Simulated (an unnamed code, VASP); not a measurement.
**C: VASP beside the unnamed code**

```
CELL_PARAMETERS angstrom
0.00000 1.82332 1.61619
1.82332 0.00000 1.61619
1.82332 1.82332 0.00000
ATOMIC_POSITIONS crystal
C 0.50000 0.50000 0.50000
C 0.75000 0.75000 0.75000
```

Alike in both runs: task single point; functional LDA; k mesh 12 × 12 × 12; occupations gaussian, width 0.05 eV; no spin polarisation.

```csv
,VASP,unnamed code
version,VASP 6.6.1,unnamed code
potentials or method,"VASP PAW LDA potentials, release 64 (C_h), cutoff 910 eV","scalar-relativistic, plane waves, PAW"
valence electrons in the cell,8,8
```

The unnamed code gave:

| Property | Result |
| --- | --- |
| gap on the k mesh at the Fermi level (eV) | 1.24 |
| least direct gap on the mesh (eV) | 3.74 |

Q: Estimate VASP's values.

A: gap on the k mesh at the Fermi level (eV): 1.23; least direct gap on the mesh (eV): 3.75.

LDA's correlation is that of Perdew and Zunger in VASP and of Perdew and Wang (1992) in the unnamed code.

Noted on VASP's run: the cutoff is short for stress, so the pressure is rough.

Cost of the runs:

|  | VASP | unnamed code |
| --- | --- | --- |
| wall time | not given | 1.5 s |
| run on | 1 core | 1 thread |
| processor | Intel Xeon 6975P-C (Granite Rapids) | Arm Neoverse V2 |
| launch command | `mpirun -np 1 vasp_std > vasp.out` | `dft run input.yaml --threads 1 --pin off --max-ram 2048MiB --backend cpu --events-out ev --progress --plain --runs-dir out` |

Each time is that of a single run on a host shared with other jobs, which can slow it. A run may also have computed things that aren't shown. The unnamed code was a development build.
